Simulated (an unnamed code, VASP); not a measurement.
## KBr: VASP beside the unnamed code

```
K Br
1.0
     3.76605    0.00000    0.00000
     0.00000    3.76605    0.00000
     0.00000    0.00000    7.53210
K Br
2 2
Direct
  0.00000 0.00000 0.00000
  0.00000 0.00000 0.50000
  0.35457 0.50000 0.25000
  0.64543 0.50000 0.75000
```

Change from the starting cell: mode 4 frozen in at -0.557 Å, equal normal strain along x, y and z -0.0167.

Alike in both runs: task single point; functional LDA; k mesh 6 × 6 × 4; occupations gaussian, width 0.05 eV; no spin polarisation.

|  | VASP | unnamed code |
| --- | --- | --- |
| version | VASP 6.6.1 | unnamed code |
| potentials or method | VASP PAW LDA potentials, release 64 (K_sv, Br) | scalar-relativistic, plane waves, PAW |
| plane-wave cutoff (eV) | 520 | 420 |
| valence electrons in the cell | 32 | 32 |

|  | VASP | unnamed code | unnamed code less VASP |
| --- | --- | --- | --- |
| gap on the k mesh at the Fermi level (eV) | 4.19 | 4.18 | -0.009 |
| least direct gap on the mesh (eV) | 4.36 | 4.35 | -0.010 |
| pressure (GPa) | 4.4 | 4.3 | -0.18 |
| traceless stress, the component that is largest in VASP (GPa) | -1.44 | -1.38 | +0.061 |
| rms of the force components (eV/Å) | 0.329 | 0.320 | -0.0091 |

LDA's correlation is that of Perdew and Zunger in VASP and of Perdew and Wang (1992) in the unnamed code. Atom by atom the forces differ by 0.009 eV/Å (rms over components).

Run times:

- unnamed code: 5.4 s of wall time on 1 thread of an Arm Neoverse V1, started by `dft run input.yaml --threads 1 --pin off --max-ram 2048MiB --backend cpu --events-out ev --progress --plain --runs-dir out`.

Each run was timed once on a host shared with other jobs, which can slow it. A run may also have computed things that aren't shown. The unnamed code was a development build.
